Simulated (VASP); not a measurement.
Crystal: LaAs.

```
La As
1.0
     0.00000    3.40013    3.40013
     3.40013    0.00000    3.40013
     3.40013    3.40013    0.00000
La As
1 1
Direct
  0.00000 0.00000 0.00000
  0.25000 0.25000 0.25000
```

Base run:

```yaml
Program: VASP 6.6.1
Functional: r2SCAN
Potentials_or_basis: VASP PAW PBE potentials, release 64 (La, As)
Cutoff: 550 eV
k_mesh: 4 × 4 × 4
Occupations: methfessel-paxton, width 0.5 eV
Spin: no spin polarisation
```

Its results: band gap on the k mesh 1.69 eV; pressure -0.2 GPa.

Task: The run is repeated on the same cell with these changes: functional from r2SCAN to HSE06; cutoff from 550 eV to 400 eV; occupations from methfessel-paxton, width 0.5 eV to gaussian, width 0.01 eV. What comes out?

Result: Band gap on the k mesh 2.01 eV; pressure -0.2 GPa.

Caveats: the structure was generated, so it needn't be the stable form of LaAs; the PAW data sets were made with another functional, which shifts forces and pressure a little; spin-orbit coupling is left out, which moves the levels of the heavy elements.

A k mesh can miss the band edges.

Wall time of the runs with 2 atoms in the input: r2SCAN single point, 2 min on one MPI rank of Intel Xeon (Emerald Rapids); HSE06 single point, 11 min on one MPI rank of AMD EPYC (Zen 3). Launch command: `mpirun -np 1 vasp_std > vasp.out`. Each time covers all that its run computed. The hosts were shared, so the times are rough.
